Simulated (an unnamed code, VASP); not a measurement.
# Two plane-wave programs on MnSi

```
Mn Si
1.0
     4.46567    0.00000    0.00000
     0.00000    4.46567    0.00000
     0.00000    0.00000    4.46567
Mn Si
4 4
Direct
  0.13800 0.13800 0.13800
  0.36200 0.86200 0.63800
  0.63800 0.36200 0.86200
  0.86200 0.63800 0.36200
  0.84600 0.84600 0.84600
  0.65400 0.15400 0.34600
  0.34600 0.65400 0.15400
  0.15400 0.34600 0.65400
```

Alike in both runs: task single point; functional PBE; dispersion D4; k mesh 6 × 6 × 6; occupations fermi-dirac, width 0.1 eV; collinear spin.

|  | VASP | unnamed code |
| --- | --- | --- |
| version | VASP 6.6.1 | unnamed code |
| potentials or method | VASP PAW PBE potentials, release 64 (Mn_pv, Si), cutoff 520 eV | plane waves, PAW |
| valence electrons in the cell | 68 | 76 |

```csv
,VASP,unnamed code,unnamed code less VASP
pressure (GPa),0.8,0.8,+0.07
net moment per atom (μB),0.43,0.43,0.000
size of the moment on the site where the two differ most (μB),0.92,0.87,-0.047
```

Site moments also hang on the region over which each program counts them. VASP's potentials hold 68 valence electrons a cell and the unnamed code's 76, so a difference there can come from the potentials and not from the codes.
